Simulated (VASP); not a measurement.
# Yb (Fm-3m) in VASP: single point with LDA

Aim: the single point of Yb with LDA.

Everything below comes from runs of VASP 6.6.1. Logs are shortened: lines on timing, memory, paths and dates and some standing lists are left out, and cuts for length are marked.

### 1 The cell of the first run

The structure is cubic, space group Fm-3m (No. 225). The conventional cell has a = 4.926 Å, b = 4.926 Å, c = 4.926 Å, α = 90.00°, β = 90.00°, γ = 90.00°. Yb (site symmetry m-3m) has 12 Yb at 3.48 Å within 4.6 Å.

### 2 Single point, LDA

Contents of INCAR:

```
SYSTEM = Yb
ALGO = Normal
EDIFF = 1E-6
ENCUT = 600
GGA = CA
GGA_COMPAT = .FALSE.
ISIF = 2
ISMEAR = -1
LASPH = .TRUE.
LCHARG = .FALSE.
LMAXMIX = 6
LREAL = .FALSE.
LWAVE = .FALSE.
NBANDS = 18
NELM = 200
PREC = Accurate
SIGMA = 0.05
```

Contents of KPOINTS:

```
k-points
0
G
  8 8 8
  0 0 0
```

Contents of POSCAR:

```
Yb
1.0
    0.0000000000      2.4629311061      2.4629311061
    2.4629311061      0.0000000000      2.4629311061
    2.4629311061      2.4629311061      0.0000000000
Yb
1
Direct
    0.0000000000      0.0000000000      0.0000000000
```

Potentials or basis: VASP PAW PBE potentials, release 64 (Yb).

Launch:

```bash
cat potpaw_PBE.64/Yb/POTCAR > POTCAR
mpirun -np 1 vasp_std > vasp.out
```

OUTCAR:

```text
SYSTEM = Yb
   EDIFF = 1E-6
   ENCUT = 600
   GGA = CA
   ISIF = 2
   ISMEAR = -1
   LASPH = .TRUE.
   LREAL = .FALSE.
   NELM = 200
   PREC = Accurate

 ion  position               nearest neighbor table
   1  0.000  0.000  0.000-

  LATTYP: Found a face centered cubic cell.
 ALAT       =     4.9258622122

  Lattice vectors:

 A1 = (   0.0000000000,   2.4629311061,   2.4629311061)
 A2 = (   2.4629311061,   0.0000000000,   2.4629311061)
 A3 = (   2.4629311061,   2.4629311061,   0.0000000000)

Analysis of symmetry for initial positions (statically):
=====================================================================
 Subroutine PRICEL returns:
 Original cell was already a primitive cell.

 Routine SETGRP: Setting up the symmetry group for a
 face centered cubic supercell.

 Subroutine GETGRP returns: Found 48 space group operations
 (whereof 48 operations were pure point group operations)
 out of a pool of 48 trial point group operations.

The static configuration has the point symmetry O_h .

Analysis of symmetry for dynamics (positions and initial velocities):
=====================================================================
 Subroutine PRICEL returns:
 Original cell was already a primitive cell.

 Routine SETGRP: Setting up the symmetry group for a
 face centered cubic supercell.

 Subroutine GETGRP returns: Found 48 space group operations
 (whereof 48 operations were pure point group operations)
 out of a pool of 48 trial point group operations.

The dynamic configuration has the point symmetry O_h .

 Subroutine INISYM returns: Found 48 space group operations
 (whereof 48 operations are pure point group operations),
 and found     1 'primitive' translations

----------------------------------------------------------------------------------------

                                     Primitive cell

  volume of cell :      29.8804

  direct lattice vectors                    reciprocal lattice vectors
     0.000000000  2.462931106  2.462931106    -0.203010145  0.203010145  0.203010145
     2.462931106  0.000000000  2.462931106     0.203010145 -0.203010145  0.203010145
     2.462931106  2.462931106  0.000000000     0.203010145  0.203010145 -0.203010145

  length of vectors
     3.483110573  3.483110573  3.483110573     0.351623885  0.351623885  0.351623885

  position of ions in fractional coordinates (direct lattice)
     0.000000000  0.000000000  0.000000000

  ion indices of the primitive-cell ions
   primitive index   ion index
                 1           1

----------------------------------------------------------------------------------------

 KPOINTS: k-points

Automatic generation of k-mesh.
 Grid dimensions read from file:
 generate k-points for:    8    8    8

 Generating k-lattice:

  Cartesian coordinates                     Fractional coordinates (reciprocal lattice)
    -0.025376268  0.025376268  0.025376268     0.125000000  0.000000000  0.000000000
     0.025376268 -0.025376268  0.025376268     0.000000000  0.125000000  0.000000000
     0.025376268  0.025376268 -0.025376268     0.000000000  0.000000000  0.125000000

  Length of vectors
     0.043952986  0.043952986  0.043952986

  Shift w.r.t. Gamma in fractional coordinates (k-lattice)
     0.000000000  0.000000000  0.000000000

 Subroutine IBZKPT returns following result:
 ===========================================

 Found     29 irreducible k-points:

 Following reciprocal coordinates:
            Coordinates               Weight
  0.000000  0.000000  0.000000      1.000000
  0.125000  0.000000  0.000000      8.000000
  0.250000  0.000000  0.000000      8.000000
  0.375000  0.000000  0.000000      8.000000
  0.500000  0.000000  0.000000      4.000000
  0.125000  0.125000  0.000000      6.000000
[... 16 lines left out ...]
  0.500000  0.250000  0.125000     48.000000
 -0.375000  0.250000  0.125000     24.000000
 [... further k-points ...]
   k-points           NKPTS =     29   k-points in BZ     NKDIM =     29   number of bands    NBANDS=     18
   number of dos      NEDOS =    301   number of ions     NIONS =      1
   total plane-waves  NPLWV =  21952
   dimension x,y,z NGX =    28 NGY =   28 NGZ =   28
   dimension x,y,z NGXF=    56 NGYF=   56 NGZF=   56
   ions per type =               1
   NGX,Y,Z   is equivalent  to a cutoff of  13.36, 13.36, 13.36 a.u.
   NGXF,Y,Z  is equivalent  to a cutoff of  26.73, 26.73, 26.73 a.u.
 SYSTEM =  Yb
   PREC   = accura    normal or accurate (medium, high low for compatibility)
   ISTART =      0    job   : 0-new  1-cont  2-samecut
   ICHARG =      2    charge: 1-file 2-atom 10-const
   ISPIN  =      1    spin polarized calculation?
   LNONCOLLINEAR =      F non collinear calculations
   LSORBIT =      F    spin-orbit coupling
   LASPH  =      T    aspherical Exc in radial PAW
   ENCUT  =  600.0 eV  44.10 Ry    6.64 a.u.   6.96  6.96  6.96*2*pi/ulx,y,z
   NELM   =    200;   NELMIN=  2; NELMDL= -5     # of ELM steps
   EDIFF  = 0.1E-05   stopping-criterion for ELM
   LREAL  =      F    real-space projection
   EDIFFG = 0.1E-04   stopping-criterion for IOM
   NSW    =      0    number of steps for IOM
   IBRION =     -1    ionic relax: 0-MD 1-quasi-New 2-CG
   NFREE  =      0    steps in history (QN), initial steepest desc. (CG)
   ISIF   =      2    stress and relaxation
   ISYM   =      2    0-nonsym 1-usesym 2-fastsym
   POTIM  = 0.5000    time-step for ionic-motion
   TEBEG  =    0.0;   TEEND  =   0.0 temperature during run
   PSTRESS=    0.0 pullay stress
   NELECT =      24.0000    total number of electrons
   NUPDOWN=      -1.0000    fix difference up-down
   EMIN   =  10.00;   EMAX   =-10.00  energy-range for DOS
   EFERMI =   0.00;   METHOD = LEGACY
   ISMEAR =    -1;   SIGMA  =   0.05  broadening in eV -4-tet -1-fermi 0-gaus
   EFERMI_NEDOS =   21; number of points for ismear=-14 and -15
   IALGO  =     38    algorithm
   IMIX   =      4    mixing-type and parameters
     AMIX     =   0.40;   BMIX     =  1.00
     AMIX_MAG =   1.60;   BMIX_MAG =  1.00
  volume/ion in A,a.u.               =      29.88       201.64
  Fermi-wavevector in a.u.,A,eV,Ry     =   1.521772  2.875732 31.508245  2.315791
  Thomas-Fermi vector in A             =   2.630442
   LORBIT       =      0    0 simple, 1 ext, 2 COOP (PROOUT), +10 PAW based schemes
   GGA     = CA    functional components
   LHFCALC =     F    Hartree Fock is set to
   AEXX    =    0.0000 exact exchange contribution
   IVDW    =     0    specifies the selected vdW correction
   LEPSILON=     F    determine dielectric tensor
   LRPA    =     F    only Hartree local field effects (RPA)
 non-spin polarized calculation
  energy-cutoff  :      600.00
  volume of cell :       29.88
 maximum number of plane-waves:      1012
   NGX = 13   NGY = 13   NGZ = 13

 number of electron      24.0000002 magnetization

 Free energy of the ion-electron system (eV)
  ---------------------------------------------------
  ext. energy  EPLUGINS =         0.00000000
  ---------------------------------------------------
  free energy    TOTEN  =        -4.18826519 eV

  energy without entropy =       -4.17500316  energy(sigma->0) =       -4.18163418

 E-fermi :   1.8274     XC(G=0): -10.6311

 val. band max:        1.8134147997   @ k =  -0.2500   0.5000   0.2500
 cond. band min:       1.8793170547   @ k =   0.5000   0.3750   0.0000
 fundamental gap:      0.0659022549
 Fermi energy:         1.8274045252

 k-point     1 :       0.0000    0.0000    0.0000
  band No.  band energies     occupation
      1     -49.4322      2.00000
      2     -21.6504      2.00000
      3     -21.6504      2.00000
      4     -21.6504      2.00000
      5      -3.6295      2.00000
      6       1.2553      1.99998
[... 10 lines left out ...]
     17       7.3560      0.00000
     18      12.3689      0.00000

 k-point     2 :       0.1250    0.0000    0.0000
  band No.  band energies     occupation
      1     -49.4263      2.00000
      2     -21.7491      2.00000
      3     -21.6628      2.00000
      4     -21.6628      2.00000
      5      -3.1914      2.00000
      6       1.2584      1.99998
[... 10 lines left out ...]
     17       7.1320      0.00000
     18      13.2326      0.00000

 k-point     3 :       0.2500    0.0000    0.0000
  band No.  band energies     occupation
      1     -49.4119      2.00000
      2     -21.9791      2.00000
      3     -21.6926      2.00000
      4     -21.6926      2.00000
      5      -2.0432      2.00000
      6       1.2774      1.99997
[... 10 lines left out ...]
     17       7.3092      0.00000
     18      12.1525      0.00000

 k-point     4 :       0.3750    0.0000    0.0000
  band No.  band energies     occupation
      1     -49.3976      2.00000
      2     -22.1986      2.00000
      3     -21.7221      2.00000
      4     -21.7221      2.00000
      5      -0.7426      2.00000
      6       1.3097      1.99994
[... 10 lines left out ...]
     17       8.4625      0.00000
     18      11.1497      0.00000

 k-point     5 :       0.5000    0.0000    0.0000
  band No.  band energies     occupation
      1     -49.3916      2.00000
      2     -22.2867      2.00000
      3     -21.7342      2.00000
      4     -21.7342      2.00000
      5      -0.1790      2.00000
      6       1.2997      1.99995
[... 10 lines left out ...]
     17       9.2697      0.00000
     18      10.9723      0.00000

 k-point     6 :       0.1250    0.1250    0.0000
  band No.  band energies     occupation
      1     -49.4243      2.00000
      2     -21.7469      2.00000
      3     -21.6842      2.00000
      4     -21.6842      2.00000
      5      -3.0455      2.00000
      6       1.2588      1.99998
[... 307 lines left out ...]
 k-point    21 :       0.5000    0.5000    0.0000
  band No.  band energies     occupation
      1     -49.3783      2.00000
      2     -22.2456      2.00000
      3     -21.8778      2.00000
      4     -21.8778      2.00000
      5       0.3150      2.00000
      6       1.4112      1.99952
[... 10 lines left out ...]
     17       9.8519      0.00000
     18      10.7002      0.00000

 k-point    22 :       0.3750    0.2500    0.1250
  band No.  band energies     occupation
      1     -49.4012      2.00000
      2     -22.0332      2.00000
      3     -21.8101      2.00000
      4     -21.7317      2.00000
      5      -1.0835      2.00000
      6       1.2930      1.99995
[... 10 lines left out ...]
     17       8.7895      0.00000
     18      13.2826      0.00000

 k-point    23 :       0.5000    0.2500    0.1250
  band No.  band energies     occupation
      1     -49.3897      2.00000
      2     -22.1497      2.00000
      3     -21.8803      2.00000
      4     -21.7677      2.00000
      5       0.2163      2.00000
      6       1.3189      1.99992
[... 10 lines left out ...]
     17       9.7880      0.00000
     18      11.2463      0.00000

 k-point    24 :      -0.3750    0.2500    0.1250
  band No.  band energies     occupation
      1     -49.3849      2.00000
      2     -22.1991      2.00000
      3     -21.9025      2.00000
      4     -21.7873      2.00000
      5       0.8754      2.00000
      6       1.2917      1.99996
[... 10 lines left out ...]
     17       9.9776      0.00000
     18      10.1794      0.00000

 [... further k-points ...]
[... 5 lines left out ...]
  --------------------------------------------------------------------------------------
  -------------------------------------------------------------------------------------
  Total       -0.0369400     -0.0369400     -0.0369400      0.0000000      0.0000000     -0.0000000
  in kB       -1.9807103     -1.9807103     -1.9807103      0.0000000      0.0000000     -0.0000000
  external PRESSURE =      -1.9807103 kB  Pullay stress =       0.0000000 kB

 VOLUME and BASIS-vectors are now :
 -----------------------------------------------------------------------------
  energy-cutoff  :      600.00
  volume of cell :       29.88
      direct lattice vectors                 reciprocal lattice vectors
     0.000000000  2.462931106  2.462931106    -0.203010145  0.203010145  0.203010145
     2.462931106  0.000000000  2.462931106     0.203010145 -0.203010145  0.203010145
     2.462931106  2.462931106  0.000000000     0.203010145  0.203010145 -0.203010145

 POSITION                                       TOTAL-FORCE (eV/Angst)
 -----------------------------------------------------------------------------------
      0.00000      0.00000      0.00000         0.000000      0.000000      0.000000
 -----------------------------------------------------------------------------------
    total drift:                               -0.000000     -0.000000     -0.000000

  FREE ENERGIE OF THE ION-ELECTRON SYSTEM (eV)
  ---------------------------------------------------
  free  energy   TOTEN  =        -4.1882651933 eV

  energy  without entropy=       -4.1750031591  energy(sigma->0) =       -4.18163418
```

Run time: 29 s. Hardware: 1 thread of Intel Xeon 8481C, shared host; peak memory 0.16 GiB.

What came out:

* Free energy: -4.1883 eV
* Pressure: -0.2 GPa
* Band gap on the k mesh: zero (bands 12 and 13 overlap by 0.21 eV)

Levels at points of the mesh, in eV from the Fermi level:
```tsv
k point	band 10	band 11	band 12	band 13	band 14	band 15
(0.00, 0.00, 0.00)	-0.28	-0.28	-0.28	2.98	2.98	2.98
(0.50, 0.00, 0.00)	-0.31	-0.31	-0.27	1.06	2.73	2.73
(0.50, 0.50, 0.00)	-0.35	-0.33	-0.33	-0.23	2.67	7.47
```

Caveat: the PAW data sets were made with another functional, which shifts forces and pressure a little; spin-orbit coupling is left out, which moves the levels of the heavy elements.

The gap in the log of VASP goes by the Fermi energy; the results here count the filled bands.